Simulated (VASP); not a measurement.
Si2MoN4, 7 atoms in the cell. The cell holds a slab with vacuum, 7 atoms: a = 2.874 Å, b = 2.874 Å, c = 28.240 Å, α = 90.00°, β = 90.00°, γ = 120.00°. 

* Program: VASP 6.6.1
* Task: single point
* Functional: LDA
* Potentials or basis: VASP PAW LDA potentials, release 64 (N, Si, Mo_sv)
* Cutoff: 520 eV
* k mesh: 15 × 15 × 1
* Occupations: gaussian, width 0.04 eV
* Spin: no spin polarisation
* Dipole correction: yes
* Further INCAR settings: ALGO = Normal; EDIFF = 1e-06; NBANDS = 30; NELMDL = -8

Potentials or basis: VASP PAW LDA potentials, release 64 (N, Si, Mo_sv).

Launch:

```bash
$ cat potpaw_LDA.64/N/POTCAR potpaw_LDA.64/Si/POTCAR potpaw_LDA.64/Mo_sv/POTCAR > POTCAR
$ mpirun -np 1 vasp_std > vasp.out
```

Hardware: 1 thread of Intel(R) Xeon(R) Processor (Emerald Rapids), on a shared host.

Q: How long does it take, and how much memory?

A: Wall time 4.4 min on 1 thread of Intel(R) Xeon(R) Processor (Emerald Rapids), on a shared host, peak memory 0.37 GiB. Counts: scf iterations 28, k points 27.
